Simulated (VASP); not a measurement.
BC:

```xyz
2
Lattice="2.4341 0.0000 0.0000 0.0000 2.4341 0.0000 0.0000 0.0000 2.4341" Properties=species:S:1:pos:R:3 pbc="T T T"
B     0.0000    0.0000    0.0000
C     1.2170    1.2170    1.2170
```

* Program: VASP 6.6.1
* Task: relaxation of cell and atoms
* Functional: PBE
* Potentials or basis: VASP PAW PBE potentials, release 64 (B, C)
* Cutoff: 600 eV
* k mesh: 8 × 8 × 8
* Occupations: gaussian, width 0.1 eV
* Spin: no spin polarisation

At the start: pressure -20.7 GPa; volume 7.21 Å³/atom.

Task: Where does the relaxation end?

Result: Over 3 steps the energy falls by 57.6 meV/atom and the volume is 6.41 Å³/atom (-11.1 %); space group Pm-3m (No. 221, to 0.1 Å) before and after.

Step by step:
```
step  energy change (eV)  largest force (eV/Å)  pressure (GPa)  volume (Å³)
   1              0.0000                0.0000          -20.70        14.42
   2             -0.1114                0.0000            4.85        12.56
   3             -0.1152                0.0000            0.10        12.82
```

Final structure:
```cif
data_structure
_symmetry_space_group_name_H-M 'P 1'
_symmetry_Int_Tables_number 1
_cell_length_a 2.3402
_cell_length_b 2.3402
_cell_length_c 2.3402
_cell_angle_alpha 90.000
_cell_angle_beta 90.000
_cell_angle_gamma 90.000
_cell_volume 12.82
loop_
_atom_site_label
_atom_site_type_symbol
_atom_site_fract_x
_atom_site_fract_y
_atom_site_fract_z
_atom_site_occupancy
B1 B 0.00000 0.00000 0.00000 1
C1 C 0.50000 0.50000 0.50000 1
```

Caveat: the highest band is partly filled, so the run has too few bands.

The PBE cell relaxation behind this (2 atoms in its input) took 4.9 s (wall time) on one MPI rank of Intel Xeon 8481C. Launch command: `mpirun -np 1 vasp_std > vasp.out`. The host was shared with other jobs.
